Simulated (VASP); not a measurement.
# CdH2O2 (P3m1) in VASP: a series of runs

The runs below take CdH2O2 through single point, with PBEsol.

Program: VASP 6.6.1. These are calculated values, not measurements. Logs are shortened: lines on timing, memory, paths and dates and some standing lists are left out, and cuts for length are marked.

**1. The cell of the first run**

The structure is trigonal, space group P3m1 (No. 156). The conventional cell has a = 3.840 Å, b = 3.840 Å, c = 4.353 Å, α = 90.00°, β = 90.00°, γ = 120.00°. Cd (site symmetry 3m) has 6 H at 2.22 to 2.94 Å and 6 O at 2.38 to 2.42 Å within 3.0 Å. H (site symmetry 3m) has 1 O at 0.97 Å within 1.3 Å. H (site symmetry 3m) has 1 O at 0.96 Å within 1.3 Å. O (site symmetry 3m) has 1 H at 0.97 Å within 1.3 Å. O (site symmetry 3m) has 1 H at 0.96 Å within 1.3 Å.

**2. Single point, PBEsol (strain -0.0200 x Voigt [0, 0, 1, 0, 0, 0])**

Input file INCAR:

```
SYSTEM = CdH2O2
ALGO     = Normal         ! electronic algorithm
EDIFF    = 1E-6           ! SCF threshold, eV
ENCUT    = 520            ! plane-wave cutoff, eV
GGA      = PS             ! functional
ISIF     = 2              ! what is computed and relaxed
ISMEAR   = 0              ! smearing method
LASPH    = .TRUE.         ! aspherical terms in the spheres
LCHARG   = .FALSE.        ! write CHGCAR
LREAL    = .FALSE.        ! projectors in reciprocal space
LWAVE    = .FALSE.        ! write WAVECAR
NBANDS   = 21             ! bands
NELM     = 100            ! most SCF steps
PREC     = Accurate       ! precision mode
SIGMA    = 0.05           ! smearing width, eV
```

Input file KPOINTS:

```
k-points
0
G
  9 9 6
  0 0 0
```

Input file POSCAR:

```
CdH2O2
1.0
    3.8398216553      0.0000000000      0.0000000000
   -1.9199108277      3.3253830995      0.0000000000
    0.0000000000      0.0000000000      4.3525651400
Cd H O
1 2 2
Direct
    0.3333333333      0.6666666667      0.9873000000
    0.0000000000      0.0000000000      0.0080770000
    0.6666666667      0.3333333333      0.4318850000
    0.0000000000      0.0000000000      0.7861940000
    0.6666666667      0.3333333333      0.2118940000
```

Potentials or basis: VASP PAW PBE potentials, release 64 (Cd, H, O).

Launch:

```bash
cat potpaw_PBE.64/Cd/POTCAR potpaw_PBE.64/H/POTCAR potpaw_PBE.64/O/POTCAR > POTCAR
mpirun -np 1 vasp_std > vasp.out
```

OUTCAR:

```text
SYSTEM = CdH2O2
   EDIFF = 1E-6
   ENCUT = 520
   GGA = PS
   ISIF = 2
   ISMEAR = 0
   LASPH = .TRUE.
   LREAL = .FALSE.
   NELM = 100
   PREC = Accurate

 ion  position               nearest neighbor table
   1  0.333  0.667  0.987-   2 2.22   2 2.22   2 2.22   4 2.38   4 2.38   4 2.38   5 2.42   5 2.42
                             5 2.42
   2  0.000  0.000  0.008-   4 0.97   1 2.22   1 2.22   1 2.22
   3  0.667  0.333  0.432-   5 0.96
   4  0.000  0.000  0.786-   2 0.97   1 2.38   1 2.38   1 2.38
   5  0.667  0.333  0.212-   3 0.96   1 2.42   1 2.42   1 2.42

  LATTYP: Found a hexagonal cell.
 ALAT       =     3.8398216553
 C/A-ratio  =     1.1335331509

  Lattice vectors:

 A1 = (   3.8398216553,   0.0000000000,   0.0000000000)
 A2 = (  -1.9199108277,   3.3253830995,   0.0000000000)
 A3 = (   0.0000000000,   0.0000000000,   4.3525651400)

Analysis of symmetry for initial positions (statically):
=====================================================================
 Subroutine PRICEL returns:
 Original cell was already a primitive cell.

 Routine SETGRP: Setting up the symmetry group for a
 hexagonal supercell.

 Subroutine GETGRP returns: Found  6 space group operations
 (whereof  6 operations were pure point group operations)
 out of a pool of 24 trial point group operations.

The static configuration has the point symmetry C_3v.

Analysis of symmetry for dynamics (positions and initial velocities):
=====================================================================
 Subroutine PRICEL returns:
 Original cell was already a primitive cell.

 Routine SETGRP: Setting up the symmetry group for a
 hexagonal supercell.

 Subroutine GETGRP returns: Found  6 space group operations
 (whereof  6 operations were pure point group operations)
 out of a pool of 24 trial point group operations.

The dynamic configuration has the point symmetry C_3v.

 Subroutine INISYM returns: Found  6 space group operations
 (whereof  6 operations are pure point group operations),
 and found     1 'primitive' translations

----------------------------------------------------------------------------------------

[... 89 lines left out ...]
   PREC   = accura    normal or accurate (medium, high low for compatibility)
   ISTART =      0    job   : 0-new  1-cont  2-samecut
   ICHARG =      2    charge: 1-file 2-atom 10-const
   ISPIN  =      1    spin polarized calculation?
   LNONCOLLINEAR =      F non collinear calculations
   LSORBIT =      F    spin-orbit coupling
   LASPH  =      T    aspherical Exc in radial PAW
   ENCUT  =  520.0 eV  38.22 Ry    6.18 a.u.   7.14  7.14  8.09*2*pi/ulx,y,z
   NELM   =    100;   NELMIN=  2; NELMDL= -5     # of ELM steps
   EDIFF  = 0.1E-05   stopping-criterion for ELM
   LREAL  =      F    real-space projection
   EDIFFG = 0.1E-04   stopping-criterion for IOM
   NSW    =      0    number of steps for IOM
   IBRION =     -1    ionic relax: 0-MD 1-quasi-New 2-CG
   NFREE  =      0    steps in history (QN), initial steepest desc. (CG)
   ISIF   =      2    stress and relaxation
   ISYM   =      2    0-nonsym 1-usesym 2-fastsym
   POTIM  = 0.5000    time-step for ionic-motion
   TEBEG  =    0.0;   TEEND  =   0.0 temperature during run
   PSTRESS=    0.0 pullay stress
   NELECT =      26.0000    total number of electrons
   NUPDOWN=      -1.0000    fix difference up-down
   EMIN   =  10.00;   EMAX   =-10.00  energy-range for DOS
   EFERMI =   0.00;   METHOD = LEGACY
   ISMEAR =     0;   SIGMA  =   0.05  broadening in eV -4-tet -1-fermi 0-gaus
   EFERMI_NEDOS =   21; number of points for ismear=-14 and -15
   IALGO  =     38    algorithm
   IMIX   =      4    mixing-type and parameters
     AMIX     =   0.40;   BMIX     =  1.00
     AMIX_MAG =   1.60;   BMIX_MAG =  1.00
  volume/ion in A,a.u.               =      11.12        75.01
  Fermi-wavevector in a.u.,A,eV,Ry     =   1.270867  2.401590 21.974793  1.615102
  Thomas-Fermi vector in A             =   2.403831
   LORBIT       =      0    0 simple, 1 ext, 2 COOP (PROOUT), +10 PAW based schemes
   GGA     = PS    functional components
   LHFCALC =     F    Hartree Fock is set to
   AEXX    =    0.0000 exact exchange contribution
   IVDW    =     0    specifies the selected vdW correction
   LEPSILON=     F    determine dielectric tensor
   LRPA    =     F    only Hartree local field effects (RPA)
 non-spin polarized calculation
 Gauss-broadening in eV      SIGMA  =   0.05
  energy-cutoff  :      520.00
  volume of cell :       55.58
 maximum number of plane-waves:      1530
 NGX is ok and might be reduce to    30

 number of electron      26.0000011 magnetization

 Free energy of the ion-electron system (eV)
  ---------------------------------------------------
  ext. energy  EPLUGINS =         0.00000000
  ---------------------------------------------------
  free energy    TOTEN  =       -22.50519792 eV

  energy without entropy =      -22.50519792  energy(sigma->0) =      -22.50519792

 E-fermi :  -0.5549     XC(G=0):  -9.5539

 val. band max:       -0.8531907101   @ k =   0.4444   0.0000   0.0000
 cond. band min:       0.2740050576   @ k =   0.0000   0.0000   0.0000
 fundamental gap:      1.1271957677
 Fermi energy:        -0.5549171364

 k-point     1 :       0.0000    0.0000    0.0000
  band No.  band energies     occupation
      1     -19.2622      2.00000
      2     -18.1802      2.00000
      3      -7.8221      2.00000
      4      -7.6393      2.00000
      5      -7.6393      2.00000
      6      -7.0123      2.00000
[... 565 lines left out ...]
     20      13.2302      0.00000
     21      13.8849      0.00000

 [... further k-points ...]
[... 5 lines left out ...]
  --------------------------------------------------------------------------------------
  -------------------------------------------------------------------------------------
  Total       -1.5998708     -1.5998708      1.6042893      0.0000000      0.0000000      0.0000000
  in kB      -46.1208671    -46.1208671     46.2482439      0.0000000      0.0000000      0.0000000
  external PRESSURE =     -15.3311634 kB  Pullay stress =       0.0000000 kB

 VOLUME and BASIS-vectors are now :
 -----------------------------------------------------------------------------
  energy-cutoff  :      520.00
  volume of cell :       55.58
      direct lattice vectors                 reciprocal lattice vectors
     3.839821655  0.000000000  0.000000000     0.260428762  0.150358616  0.000000000
    -1.919910828  3.325383100  0.000000000     0.000000000  0.300717232  0.000000000
     0.000000000  0.000000000  4.352565140     0.000000000  0.000000000  0.229749577

 POSITION                                       TOTAL-FORCE (eV/Angst)
 -----------------------------------------------------------------------------------
     -0.00000      2.21692      4.29729        -0.000000      0.000000     -0.062363
      0.00000      0.00000      0.03516        -0.000000      0.000000      1.167734
      1.91991      1.10846      1.87981        -0.000000      0.000000      1.171212
      0.00000      0.00000      3.42196        -0.000000     -0.000000     -0.841450
      1.91991      1.10846      0.92228         0.000000     -0.000000     -1.435134
 -----------------------------------------------------------------------------------
    total drift:                               -0.000000      0.000000      0.001772

  FREE ENERGIE OF THE ION-ELECTRON SYSTEM (eV)
  ---------------------------------------------------
  free  energy   TOTEN  =       -22.5051979187 eV

  energy  without entropy=      -22.5051979187  energy(sigma->0) =      -22.50519792
```

stdout:

```text
POSCAR found type information on POSCAR CdH O
 POSCAR found :  3 types and       5 ions
 scaLAPACK will be used
 -----------------------------------------------------------------------------
|                                                                             |
|                                                                             |
|     You enforced a specific xc type in the INCAR file but a different       |
|     I HOPE YOU KNOW WHAT YOU ARE DOING!                                     |
|                                                                             |
 -----------------------------------------------------------------------------

 LDA part: xc-table for (Slater+PW92), standard interpolation
 POSCAR, INCAR and KPOINTS ok, starting setup
 FFT: planning ... GRIDC
 FFT: planning ... GRID_SOFT
 FFT: planning ... GRID
 WAVECAR not read
 entering main loop
```

Wall time 40 s (1 thread of Intel Xeon 8481C, shared host); peak memory 0.22 GiB.

What came out:

| Quantity | Value |
| --- | --- |
| Free energy | -22.5052 eV |
| Pressure | -1.5 GPa |
| Largest force | 1.435 eV/Å |
| Band gap on the k mesh | 1.13 eV (least direct gap 1.69 eV) |

Forces in eV/Å, atoms in the order of the input:
```
Cd   0.000  0.000 -0.062
H    0.000  0.000  1.168
H    0.000  0.000  1.171
O    0.000  0.000 -0.841
O    0.000  0.000 -1.435
```

Stress tensor (GPa, compression positive):
```
-4.61  0.00  0.00
 0.00 -4.61  0.00
 0.00  0.00  4.62
```

Caveat: the cell differs from its parent crystal (strain -0.0200 x Voigt [0, 0, 1, 0, 0, 0]); the stress differs along the axes, from -5 to 5 GPa; the PAW data sets were made with another functional, which shifts forces and pressure a little.

**3. Single point, PBEsol (strain +0.0350 x Voigt [0, 0, 1, 0, 0, 0])**

Input file INCAR:

```
SYSTEM = CdH2O2
  PREC = Accurate
  ENCUT = 520
  EDIFF = 1E-7
  ISMEAR = 0
  SIGMA = 0.05
  LREAL = .False.
  LASPH = .True.
  NELM = 100
  ALGO = Normal
  ISIF = 2
  LWAVE = .False.
  LCHARG = .False.
  GGA = PS
  NBANDS = 21
```

Input file KPOINTS:

```
regular mesh
0
Gamma
  9 9 6
  0 0 0
```

Changes to POSCAR since step 2:

```diff
@@ -4,3 +4,3 @@
    -1.9199108277      3.3253830995      0.0000000000
-    0.0000000000      0.0000000000      4.3525651400
+    0.0000000000      0.0000000000      4.5968417550
 Cd H O
```

Potentials or basis: VASP PAW PBE potentials, release 64 (Cd, H, O).

Launch:

```bash
cat potpaw_PBE.64/Cd/POTCAR potpaw_PBE.64/H/POTCAR potpaw_PBE.64/O/POTCAR > POTCAR
mpirun -np 1 vasp_std > vasp.out
```

Run time: 72 s. Hardware: 1 thread of Intel Xeon 8481C, shared host; peak memory 0.22 GiB.

Results (log left out):

```
Free energy            : -22.4500 eV
Pressure               : -7.1 GPa
Largest force          : 1.525 eV/Å
Band gap on the k mesh : 1.12 eV (least direct gap 1.57 eV)
```

Forces in eV/Å, atoms in the order of the input:
```
Cd   0.000  0.000 -0.010
H    0.000  0.000 -0.980
H    0.000  0.000 -1.278
O    0.000  0.000  1.525
O    0.000  0.000  0.743
```

Stress tensor (GPa, compression positive):
```
-5.66  0.00  0.00
 0.00 -5.66  0.00
 0.00  0.00 -9.86
```

Levels at points of the mesh, in eV from the valence-band top:
```
           k point  band 9  band 10  band 11  band 12  band 13  band 14  band 15  band 16  band 17  band 18
(0.00, 0.00, 0.00)   -3.62    -0.87    -0.87    -0.46    -0.46     1.12     5.95     9.52    10.74    10.74
(0.00, 0.00, 0.50)   -4.41    -0.97    -0.97    -0.33    -0.33     2.84     4.70     9.52    10.75    10.75
```

Caveat: the cell differs from its parent crystal (strain +0.0350 x Voigt [0, 0, 1, 0, 0, 0]); the cell stands under tension; the PAW data sets were made with another functional, which shifts forces and pressure a little. A k mesh can miss the band edges.
